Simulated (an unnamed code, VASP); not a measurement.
**TiTe in VASP and in the unnamed code**

```
CELL_PARAMETERS angstrom
0.00000 3.05007 3.05007
3.05007 0.00000 3.05007
3.05007 3.05007 0.00000
ATOMIC_POSITIONS crystal
Ti 0.50000 0.50000 0.50000
Te 0.00000 0.00000 0.00000
```

Alike in both runs: functional HSE06; k mesh 4 × 4 × 4; occupations fermi-dirac, width 0.05 eV; no spin polarisation.

|  | VASP | unnamed code |
| --- | --- | --- |
| version | VASP 6.6.1 | unnamed code |
| potentials or method | VASP PAW PBE potentials, release 64 (Ti_sv, Te) | unnamed-code PAW |
| plane-wave cutoff (eV) | 400 | 420 |
| valence electrons in the cell | 18 | 28 |
| task | single point | band structure |

```csv
,VASP,unnamed code,unnamed code less VASP
gap on the k mesh at the Fermi level (eV),none,none,-
pressure (GPa),-13.3,-13.0,+0.26
```

A gap of «none» marks a metal or a gap that the smearing closes. With one functional, cell and mesh, what is left measures potentials, basis and numerics. VASP's potentials hold 18 valence electrons a cell and the unnamed code's 28, so a difference there can come from the potentials and not from the codes.

The k mesh is coarse, so the values compare programs but aren't converged. Neither program's run includes spin-orbit coupling.

Cost of the runs:

- unnamed code: 122 s of wall time on 2 threads of an Arm Neoverse V1, started by `dft run input.yaml --threads 2 --pin off --max-ram 5632MiB --backend cpu --events-out ev --progress --plain --runs-dir out`.

Each time is that of a single run on a host shared with other jobs, which can slow it. A run may also have computed things that aren't shown. The unnamed code was a development build. These times show the scale of the cost.
